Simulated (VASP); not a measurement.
# Si2MoN4 in VASP: single point with PBE+D3(BJ)

Aim: the single point of Si2MoN4 with PBE+D3(BJ).

Everything below comes from runs of VASP 6.6.1. Logs are shortened: lines on timing, memory, paths and dates and some standing lists are left out, and cuts for length are marked.

**1. The cell of the first run**

The cell holds a slab with vacuum, 7 atoms: a = 2.894 Å, b = 2.894 Å, c = 28.477 Å, α = 90.00°, β = 90.00°, γ = 120.00°.

**2. Single point, PBE+D3(BJ)**

File INCAR:

```
  PREC = Accurate
  ENCUT = 520
  EDIFF = 1E-6
  ISMEAR = 0
  SIGMA = 0.04
  LREAL = False
  LASPH = True
  NELM = 120
  ALGO = Normal
  ISIF = 2
  LWAVE = False
  LCHARG = False
  LDIPOL = True
  IDIPOL = 3
  DIPOL = 0.5 0.5 0.587
  GGA = PE
  IVDW = 12
  NBANDS = 30
  GGA_COMPAT = False
  NELMDL = -8
```

File KPOINTS:

```
Automatic mesh
0
Gamma
  15 15 1
```

File POSCAR:

```
Si2MoN4
1.0
    2.8939869520      0.0000000000      0.0000000000
   -1.4469934760      2.5062662187      0.0000000000
    0.0000000000      0.0000000000     28.4769216671
N Si Mo
4 2 1
Direct
    0.3333333333      0.6666666667      0.4644228925
    0.0000000000      1.0000000000      0.5434583046
    0.0000000000      1.0000000000      0.6306421177
    0.3333333333      0.6666666667      0.7096800509
    0.0000000000      1.0000000000      0.4834944233
    0.0000000000      1.0000000000      0.6917610966
    0.6666666667      0.3333333333      0.5871996109
```

Potentials or basis: VASP PAW PBE potentials, release 64 (N, Si, Mo_sv).

Command:

```sh
cat potpaw_PBE.64/N/POTCAR potpaw_PBE.64/Si/POTCAR potpaw_PBE.64/Mo_sv/POTCAR > POTCAR
mpirun -np 1 vasp_std > vasp.out
```

OUTCAR:

```text
PREC = Accurate
   ENCUT = 520
   EDIFF = 1E-6
   ISMEAR = 0
   LREAL = False
   LASPH = True
   NELM = 120
   ISIF = 2
   GGA = PE
   IVDW = 12
   NELMDL = -8
 IVDW          = 12

 ion  position               nearest neighbor table
   1  0.333  0.667  0.464-   5 1.76   5 1.76   5 1.76
   2  0.000  0.000  0.543-   5 1.71   7 2.08   7 2.08   7 2.08
   3  0.000  0.000  0.631-   6 1.74   7 2.08   7 2.08   7 2.08
   4  0.333  0.667  0.710-   6 1.75   6 1.75   6 1.75
   5  0.000  0.000  0.483-   2 1.71   1 1.76   1 1.76   1 1.76
   6  0.000  0.000  0.692-   3 1.74   4 1.75   4 1.75   4 1.75
   7  0.667  0.333  0.587-   3 2.08   3 2.08   3 2.08   2 2.08   2 2.08   2 2.08

  LATTYP: Found a hexagonal cell.
 ALAT       =     2.8939869520
 C/A-ratio  =     9.8400311195

  Lattice vectors:

 A1 = (   2.8939869520,   0.0000000000,   0.0000000000)
 A2 = (  -1.4469934760,   2.5062662187,   0.0000000000)
 A3 = (   0.0000000000,   0.0000000000,  28.4769216671)

Analysis of symmetry for initial positions (statically):
=====================================================================
 Subroutine PRICEL returns:
 Original cell was already a primitive cell.

 Routine SETGRP: Setting up the symmetry group for a
 hexagonal supercell.

 Subroutine GETGRP returns: Found  6 space group operations
 (whereof  6 operations were pure point group operations)
 out of a pool of 24 trial point group operations.

The static configuration has the point symmetry C_3v.

Analysis of symmetry for dynamics (positions and initial velocities):
=====================================================================
 Subroutine PRICEL returns:
 Original cell was already a primitive cell.

 Routine SETGRP: Setting up the symmetry group for a
 hexagonal supercell.

 Subroutine GETGRP returns: Found  6 space group operations
 (whereof  6 operations were pure point group operations)
 out of a pool of 24 trial point group operations.

The dynamic configuration has the point symmetry C_3v.

 Subroutine INISYM returns: Found  6 space group operations
 (whereof  6 operations are pure point group operations),
 and found     1 'primitive' translations

----------------------------------------------------------------------------------------

                                     Primitive cell

  volume of cell :     206.5460

  direct lattice vectors                    reciprocal lattice vectors
     2.893986952  0.000000000  0.000000000     0.345544060  0.199499956  0.000000000
    -1.446993476  2.506266219  0.000000000     0.000000000  0.398999912  0.000000000
     0.000000000  0.000000000 28.476921667     0.000000000  0.000000000  0.035116155

  length of vectors
     2.893986952  2.893986952 28.476921667     0.398999912  0.398999912  0.035116155

  position of ions in fractional coordinates (direct lattice)
     0.333333333  0.666666667  0.464422892
     0.000000000  0.000000000  0.543458305
     0.000000000  0.000000000  0.630642118
     0.333333333  0.666666667  0.709680051
     0.000000000  0.000000000  0.483494423
     0.000000000  0.000000000  0.691761097
     0.666666667  0.333333333  0.587199611

  ion indices of the primitive-cell ions
   primitive index   ion index
                 1           1
                 2           2
                 3           3
                 4           4
                 5           5
                 6           6
                 7           7

----------------------------------------------------------------------------------------

 KPOINTS: Automatic mesh

Automatic generation of k-mesh.
 Grid dimensions read from file:
 generate k-points for:   15   15    1

 Generating k-lattice:

  Cartesian coordinates                     Fractional coordinates (reciprocal lattice)
     0.023036271  0.013299997  0.000000000     0.066666667  0.000000000  0.000000000
     0.000000000  0.026599994  0.000000000     0.000000000  0.066666667  0.000000000
     0.000000000  0.000000000  0.035116155     0.000000000  0.000000000  1.000000000

  Length of vectors
     0.026599994  0.026599994  0.035116155

  Shift w.r.t. Gamma in fractional coordinates (k-lattice)
     0.000000000  0.000000000  0.000000000

 Subroutine IBZKPT returns following result:
 ===========================================

 Found     27 irreducible k-points:

 Following reciprocal coordinates:
            Coordinates               Weight
  0.000000  0.000000  0.000000      1.000000
  0.066667  0.000000  0.000000      6.000000
  0.133333  0.000000  0.000000      6.000000
  0.200000 -0.000000  0.000000      6.000000
  0.266667  0.000000  0.000000      6.000000
  0.333333  0.000000  0.000000      6.000000
[... 16 lines left out ...]
  0.333333  0.200000  0.000000     12.000000
  0.400000  0.200000  0.000000      6.000000
 [... further k-points ...]
   k-points           NKPTS =     27   k-points in BZ     NKDIM =     27   number of bands    NBANDS=     30
   number of dos      NEDOS =    301   number of ions     NIONS =      7
   total plane-waves  NPLWV = 124416
   dimension x,y,z NGX =    24 NGY =   24 NGZ =  216
   dimension x,y,z NGXF=    48 NGYF=   48 NGZF=  432
   ions per type =               4   2   1
   NGX,Y,Z   is equivalent  to a cutoff of  13.79, 13.79, 12.61 a.u.
   NGXF,Y,Z  is equivalent  to a cutoff of  27.57, 27.57, 25.22 a.u.
 SYSTEM =  unknown system
   PREC   = accura    normal or accurate (medium, high low for compatibility)
   ISTART =      0    job   : 0-new  1-cont  2-samecut
   ICHARG =      2    charge: 1-file 2-atom 10-const
   ISPIN  =      1    spin polarized calculation?
   LNONCOLLINEAR =      F non collinear calculations
   LSORBIT =      F    spin-orbit coupling
   LASPH  =      T    aspherical Exc in radial PAW
   ENCUT  =  520.0 eV  38.22 Ry    6.18 a.u.   5.38  5.38 52.95*2*pi/ulx,y,z
   NELM   =    120;   NELMIN=  2; NELMDL= -8     # of ELM steps
   EDIFF  = 0.1E-05   stopping-criterion for ELM
   LREAL  =      F    real-space projection
   EDIFFG = 0.1E-04   stopping-criterion for IOM
   NSW    =      0    number of steps for IOM
   IBRION =     -1    ionic relax: 0-MD 1-quasi-New 2-CG
   NFREE  =      0    steps in history (QN), initial steepest desc. (CG)
   ISIF   =      2    stress and relaxation
   ISYM   =      2    0-nonsym 1-usesym 2-fastsym
   POTIM  = 0.5000    time-step for ionic-motion
   TEBEG  =    0.0;   TEEND  =   0.0 temperature during run
   PSTRESS=    0.0 pullay stress
   NELECT =      42.0000    total number of electrons
   NUPDOWN=      -1.0000    fix difference up-down
   EMIN   =  10.00;   EMAX   =-10.00  energy-range for DOS
   EFERMI =   0.00;   METHOD = LEGACY
   ISMEAR =     0;   SIGMA  =   0.04  broadening in eV -4-tet -1-fermi 0-gaus
   EFERMI_NEDOS =   21; number of points for ismear=-14 and -15
   IALGO  =     38    algorithm
   IMIX   =      4    mixing-type and parameters
     AMIX     =   0.40;   BMIX     =  1.00
     AMIX_MAG =   1.60;   BMIX_MAG =  1.00
  volume/ion in A,a.u.               =      29.51       199.12
  Fermi-wavevector in a.u.,A,eV,Ry     =   0.962688  1.819217 12.609452  0.926769
  Thomas-Fermi vector in A             =   2.092169
   LORBIT       =      0    0 simple, 1 ext, 2 COOP (PROOUT), +10 PAW based schemes
   GGA     = PE    functional components
   LHFCALC =     F    Hartree Fock is set to
   AEXX    =    0.0000 exact exchange contribution
   IVDW    =    12    specifies the selected vdW correction
   LEPSILON=     F    determine dielectric tensor
   LRPA    =     F    only Hartree local field effects (RPA)
 non-spin polarized calculation
 Gauss-broadening in eV      SIGMA  =   0.04
  energy-cutoff  :      520.00
  volume of cell :      206.55
 maximum number of plane-waves:      5649
 NGX is ok and might be reduce to    24
   NGX = 11   NGY = 11   NGZ =105

 number of electron      41.9999998 magnetization

 dipolmoment           0.000000      0.000000     -0.021155 electrons x Angstroem

 Free energy of the ion-electron system (eV)
  ---------------------------------------------------
  ext. energy  EPLUGINS =         0.00000000
  ---------------------------------------------------
  free energy    TOTEN  =       -61.69334385 eV

  energy without entropy =      -61.69334385  energy(sigma->0) =      -61.69334385

 E-fermi :  -0.3415     XC(G=0):  -4.3967

 val. band max:       -0.6837846960   @ k =   0.0000   0.0000   0.0000
 cond. band min:       1.0698177618   @ k =   0.3333   0.3333   0.0000
 fundamental gap:      1.7536024578
 Fermi energy:        -0.3415229315

 k-point     1 :       0.0000    0.0000    0.0000
  band No.  band energies     occupation
      1     -62.0691      2.00000
      2     -36.1964      2.00000
      3     -35.7689      2.00000
      4     -35.7689      2.00000
      5     -19.4948      2.00000
      6     -19.1281      2.00000
[... 22 lines left out ...]
     29       4.9576      0.00000
     30       5.0983      0.00000

 k-point     2 :       0.0667    0.0000    0.0000
  band No.  band energies     occupation
      1     -62.0637      2.00000
      2     -36.1877      2.00000
      3     -35.8123      2.00000
      4     -35.7782      2.00000
      5     -19.4215      2.00000
      6     -19.0560      2.00000
[... 22 lines left out ...]
     29       5.0761      0.00000
     30       5.2166      0.00000

 k-point     3 :       0.1333    0.0000    0.0000
  band No.  band energies     occupation
      1     -62.0485      2.00000
      2     -36.1630      2.00000
      3     -35.9337      2.00000
      4     -35.8043      2.00000
      5     -19.2054      2.00000
      6     -18.8432      2.00000
[... 22 lines left out ...]
     29       5.3887      0.00000
     30       5.5254      0.00000

 k-point     4 :       0.2000   -0.0000    0.0000
  band No.  band energies     occupation
      1     -62.0259      2.00000
      2     -36.1265      2.00000
      3     -36.1090      2.00000
      4     -35.8425      2.00000
      5     -18.8580      2.00000
      6     -18.5004      2.00000
[... 22 lines left out ...]
     29       5.7020      0.00000
     30       5.8949      0.00000

 k-point     5 :       0.2667    0.0000    0.0000
  band No.  band energies     occupation
      1     -61.9999      2.00000
      2     -36.3057      2.00000
      3     -36.0842      2.00000
      4     -35.8861      2.00000
      5     -18.4014      2.00000
      6     -18.0488      2.00000
[... 22 lines left out ...]
     29       6.1976      0.00000
     30       6.5858      0.00000
[... 526 lines left out ...]
     29       6.5833      0.00000
     30       7.3956      0.00000

 k-point    22 :       0.2667    0.2000    0.0000
  band No.  band energies     occupation
      1     -61.9503      2.00000
      2     -36.5360      2.00000
      3     -36.1079      2.00000
      4     -36.0034      2.00000
      5     -17.2697      2.00000
      6     -16.9166      2.00000
[... 22 lines left out ...]
     29       7.0755      0.00000
     30       7.8128      0.00000

 k-point    23 :       0.3333    0.2000    0.0000
  band No.  band energies     occupation
      1     -61.9377      2.00000
      2     -36.5907      2.00000
      3     -36.1658      2.00000
      4     -35.9828      2.00000
      5     -16.8527      2.00000
      6     -16.4821      2.00000
[... 22 lines left out ...]
     29       7.4709      0.00000
     30       7.7486      0.00000

 k-point    24 :       0.4000    0.2000    0.0000
  band No.  band energies     occupation
      1     -61.9332      2.00000
      2     -36.6092      2.00000
      3     -36.1870      2.00000
      4     -35.9754      2.00000
      5     -16.6710      2.00000
      6     -16.2791      2.00000
[... 22 lines left out ...]
     29       7.5741      0.00000
     30       7.7116      0.00000

 [... further k-points ...]

------------------------ aborting loop because EDIFF is reached ----------------------------------------

 vacuum level on the upper side and lower side of the slab       (xc-potential included)        -0.393         0.131

 Edisp (eV)   -1.85617

 E8    (eV) :    -0.7313

  FORCE on cell =-STRESS in cart. coord.  units (eV):
  Direction    XX          YY          ZZ          XY          YZ          ZX
  --------------------------------------------------------------------------------------
  -------------------------------------------------------------------------------------
  Total      -0.26331    -0.26331     1.46284    -0.00000     0.00000    -0.00000
  in kB      -2.04251    -2.04251    11.34726    -0.00000     0.00000    -0.00000
  external pressure =        2.42 kB  Pullay stress =        0.00 kB

 VOLUME and BASIS-vectors are now :
 -----------------------------------------------------------------------------
  energy-cutoff  :      520.00
  volume of cell :      206.55
      direct lattice vectors                 reciprocal lattice vectors
     2.893986952  0.000000000  0.000000000     0.345544060  0.199499956  0.000000000
    -1.446993476  2.506266219  0.000000000     0.000000000  0.398999912  0.000000000
     0.000000000  0.000000000 28.476921667     0.000000000  0.000000000  0.035116155

 POSITION                                       TOTAL-FORCE (eV/Angst)
 -----------------------------------------------------------------------------------
     -0.00000      1.67084     13.22533        -0.000000     -0.000000      0.507578
      0.00000      0.00000     15.47602         0.000000     -0.000000      0.821107
      0.00000      0.00000     17.95875        -0.000000     -0.000000      0.186514
     -0.00000      1.67084     20.20950         0.000000     -0.000000     -0.010541
      0.00000      0.00000     13.76843         0.000000     -0.000000     -1.391754
      0.00000      0.00000     19.69923         0.000000     -0.000000      0.009903
      1.44699      0.83542     16.72164        -0.000000      0.000000     -0.122807
 -----------------------------------------------------------------------------------
    total drift:                               -0.000000      0.000000      0.000057

  FREE ENERGIE OF THE ION-ELECTRON SYSTEM (eV)
  ---------------------------------------------------
  free  energy   TOTEN  =       -63.5495167663 eV

  energy  without entropy=      -63.5495167663  energy(sigma->0) =      -63.54951677

 vacuum level on the upper side and lower side of the slab         4.522         5.052
```

Run time: 5.5 min. Hardware: 1 thread of Intel Xeon 8481C, shared host; peak memory 0.44 GiB.

Results:

- Free energy: -63.5495 eV
- Largest force: 1.392 eV/Å
- Band gap on the k mesh: 1.75 eV (least direct gap 2.08 eV)
- Dispersion energy per atom: -0.265 eV

Forces in eV/Å, atoms in the order of the input:
```
N    0.000  0.000  0.508
N    0.000  0.000  0.821
N    0.000  0.000  0.187
N    0.000  0.000 -0.011
Si   0.000  0.000 -1.392
Si   0.000  0.000  0.010
Mo   0.000  0.000 -0.123
```
